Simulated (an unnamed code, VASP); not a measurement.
## Two plane-wave programs on Na

```
Na
1.0
     3.60096    0.00000    0.00000
    -1.80048    3.11852    0.00000
     0.00000    0.00000    5.87291
Na
2
Cartesian
  0.0000 2.0790 1.4682
  1.8005 1.0395 4.4047
```

Alike in both runs: task single point; functional BLYP; k mesh 11 × 11 × 6; occupations fermi-dirac, width 0.1 eV; no spin polarisation.

|  | VASP | unnamed code |
| --- | --- | --- |
| version | VASP 6.6.1 | unnamed code |
| potentials or method | VASP PAW PBE potentials, release 64 (Na_pv) | plane waves (420 eV) with PAW, scalar-relativistic |
| plane-wave cutoff (eV) | 520 | 420 |
| valence electrons in the cell | 14 | 18 |

```csv
,VASP,unnamed code,unnamed code less VASP
pressure (GPa),1.1,1.2,+0.02
"traceless stress, the component that is largest in VASP (GPa)",0.14,0.14,+0.001
```

VASP's potentials were made for PBE, not for BLYP. With one functional, cell and mesh, what is left measures potentials, basis and numerics. VASP's potentials hold 14 valence electrons a cell and the unnamed code's 18, so a difference there can come from the potentials and not from the codes.
